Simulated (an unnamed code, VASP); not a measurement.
## Two plane-wave programs on Si3Ge

```
Si Ge
1.0
     1.41228    0.81538    9.25543
    -1.41228    0.81538    9.25543
     0.00000   -1.63076    9.25543
Si Ge
3 1
Direct
  0.75675 0.75675 0.75675
  0.24325 0.24325 0.24325
  0.50000 0.50000 0.50000
  0.00000 0.00000 0.00000
```

Alike in both runs: functional PBE; k mesh 18 × 18 × 18; occupations gaussian, width 0.1 eV; no spin polarisation.

The unnamed code relaxed the structure, and its values are those at the end. VASP's run is a single point on that final structure, the one shown.

```csv
,VASP,unnamed code
version,VASP 6.6.1,unnamed code
potentials or method,"VASP PAW PBE potentials, release 64 (Si, Ge_d)","scalar-relativistic, plane waves, PAW"
plane-wave cutoff (eV),520,420
valence electrons in the cell,26,26
```

```csv
,VASP,unnamed code,unnamed code less VASP
gap on the k mesh at the Fermi level (eV),none,none,-
pressure (GPa),0.0,0.0,0.00
```

A gap of «none» marks a metal or a gap that the smearing closes.

Cost of the runs:

|  | unnamed code | VASP |
| --- | --- | --- |
| wall time | 6.5 min | not given |
| run on | 1 thread | 1 core |
| processor | Intel Xeon Platinum 8259CL (Skylake/Cascade Lake) | Intel Xeon 6975P-C (Granite Rapids) |
| launch command | `dft run input.yaml --threads 1 --pin off --max-ram 2560MiB --backend cpu --events-out ev --progress --plain --runs-dir out` | `mpirun -np 1 vasp_std > vasp.out` |

Each time is that of a single run on a host shared with other jobs, which can slow it. The unnamed code's time covers its whole relaxation, of 9 steps. The unnamed code was a development build.
